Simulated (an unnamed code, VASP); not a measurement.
**Be3CdSe4 in VASP and in the unnamed code**

The input INCAR:

```
SYSTEM = Be3CdSe4
PREC = Accurate
ENCUT = 520
EDIFF = 1E-6
ISMEAR = 0
SIGMA = 0.1
LREAL = .False.
LASPH = .True.
NELM = 60
ALGO = Normal
ISIF = 2
LWAVE = .False.
LCHARG = .False.
GGA = PE
NBANDS = 31
```

The input KPOINTS:

```
regular mesh
0
Gamma
  4 4 2
  0 0 0
```

POSCAR

```
Be3CdSe4
1.0
    3.7853647692      0.0000000000      0.0000000000
    0.0000000000      3.7853647692      0.0000000000
    0.0000000000      0.0000000000     11.1659058749
Be Cd Se
3 1 4
Direct
    0.5000000000      0.5000000000      0.2736298022
    0.5000000000      0.5000000000      0.7263701978
    0.0000000000      0.0000000000      0.5000000000
    0.0000000000      0.0000000000      1.0000000000
    0.5000000000      0.0000000000      0.3871384408
    0.0000000000      0.5000000000      0.6128615592
    0.5000000000      0.0000000000      0.8362657596
    1.0000000000      0.5000000000      0.1637342404
```

Input for the unnamed code:

```yaml
crystal:
  lattice:
    - [3.7853647692, 0.0, 0.0]
    - [0.0, 3.7853647692, 0.0]
    - [0.0, 0.0, 11.1659058749]
  atoms:
    - { symbol: Be, position: [0.5, 0.5, 0.2736298022] }
    - { symbol: Be, position: [0.5, 0.5, 0.7263701978] }
    - { symbol: Be, position: [0.0, 0.0, 0.5] }
    - { symbol: Cd, position: [0.0, 0.0, 1.0] }
    - { symbol: Se, position: [0.5, 0.0, 0.3871384408] }
    - { symbol: Se, position: [0.0, 0.5, 0.6128615592] }
    - { symbol: Se, position: [0.5, 0.0, 0.8362657596] }
    - { symbol: Se, position: [1.0, 0.5, 0.1637342404] }
basis:
  ecutwfc: 420
kpoints:
  mp_grid: { grid: [4, 4, 2] }
hamiltonian:
  xc: pbe
scf:
  occupations: { method: gaussian, width: 0.1 }
  lower_state_search: "off"
output:
  forces: true
  stress: true
  eigenvalues: true
```

Alike in both runs: task single point; functional PBE; k mesh 4 × 4 × 2; occupations gaussian, width 0.1 eV; no spin polarisation.

|  | VASP | unnamed code |
| --- | --- | --- |
| version | VASP 6.6.1 | unnamed code |
| potentials or method | VASP PAW PBE potentials, release 64 (Be, Cd, Se) | scalar-relativistic, plane waves, PAW |
| plane-wave cutoff (eV) | 520 | 420 |
| valence electrons in the cell | 42 | 90 |

|  | VASP | unnamed code | unnamed code less VASP |
| --- | --- | --- | --- |
| gap on the k mesh at the Fermi level (eV) | 2.17 | 2.16 | -0.007 |
| least direct gap on the mesh (eV) | 2.17 | 2.16 | -0.007 |
| pressure (GPa) | 0.3 | 0.1 | -0.23 |
| traceless stress, the component that is largest in VASP (GPa) | -0.29 | -0.31 | -0.024 |
| rms of the force components (eV/Å) | 0.019 | 0.010 | -0.0090 |

Atom by atom the forces differ by 0.009 eV/Å (rms over components). The functional is the same, so the differences come from potentials, cutoffs and numerics. VASP's potentials hold 42 valence electrons a cell and the unnamed code's 90, so a difference there can come from the potentials and not from the codes.

Cost of the runs:

- unnamed code: 4 s of wall time on 1 thread of an Intel Xeon 6975P-C (Granite Rapids), started by `dft run input.yaml --threads 1 --pin off --max-ram 2560MiB --backend cpu --events-out ev --progress --plain --runs-dir out`.

Each time is that of a single run on a shared host, so it is rough. A time includes anything else that the run computed. The unnamed code was a development build. These times show the scale of the cost.
